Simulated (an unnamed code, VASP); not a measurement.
Two plane-wave programs on MoS2

```xyz
12
Lattice="-6.3059 0.0000 0.0000 -3.1529 -5.4611 0.0000 -3.1529 -1.8204 5.9965" Properties=species:S:1:pos:R:3 pbc="T T T"
Mo   -4.8294   -2.7305    0.0003
Mo   -7.8824   -2.7305    0.0003
Mo   -6.3059   -5.4611    0.0003
Mo   -9.4588   -5.4611    0.0003
S    -7.8824   -4.5509    1.5632
S    -4.7294   -4.5509    1.5632
S    -6.3059   -1.8204    1.5632
S    -3.1529   -1.8204    1.5632
S   -11.0353   -6.3712    4.4325
S    -7.8824   -6.3712    4.4325
S    -9.4588   -3.6407    4.4325
S    -6.3059   -3.6407    4.4325
```

Alike in both runs: task single point; functional PBE; dispersion D3(BJ); k mesh 6 × 6 × 6; occupations gaussian, width 0.05 eV; no spin polarisation.

|  | VASP | unnamed code |
| --- | --- | --- |
| version | VASP 6.6.1 | unnamed code |
| potentials or method | VASP PAW PBE potentials, release 64 (Mo_sv, S) | scalar-relativistic, plane waves, PAW |
| plane-wave cutoff (eV) | 520 | 420 |
| valence electrons in the cell | 104 | 104 |

The unnamed code gave:

- gap on the k mesh at the Fermi level (eV): 0.69
- least direct gap on the mesh (eV): 1.47
- pressure (GPa): 0.2
- traceless stress, the component that is largest in VASP (GPa): -0.53
- rms of the force components (eV/Å): 0.468

Problem. Estimate VASP's values.

Solution. gap on the k mesh at the Fermi level (eV): 0.71; least direct gap on the mesh (eV): 1.47; pressure (GPa): 0.1; traceless stress, the component that is largest in VASP (GPa): -0.53; rms of the force components (eV/Å): 0.467.

Atom by atom the forces differ by 0.007 eV/Å (rms over components).

How long it took:

|  | VASP | unnamed code |
| --- | --- | --- |
| wall time | not given | 42 s |
| run on | 2 cores (one MPI rank each) | 1 thread |
| processor | Intel Xeon 6975P-C (Granite Rapids) | Intel Xeon 6975P-C (Granite Rapids) |
| launch command | `mpirun -np 2 vasp_std > vasp.out` | `dft run input.yaml --threads 1 --pin off --max-ram 2560MiB --backend cpu --events-out ev --progress --plain --runs-dir out` |

Each time is that of a single run on a host shared with other jobs, which can slow it. A run may also have computed things that aren't shown. The unnamed code was a development build.
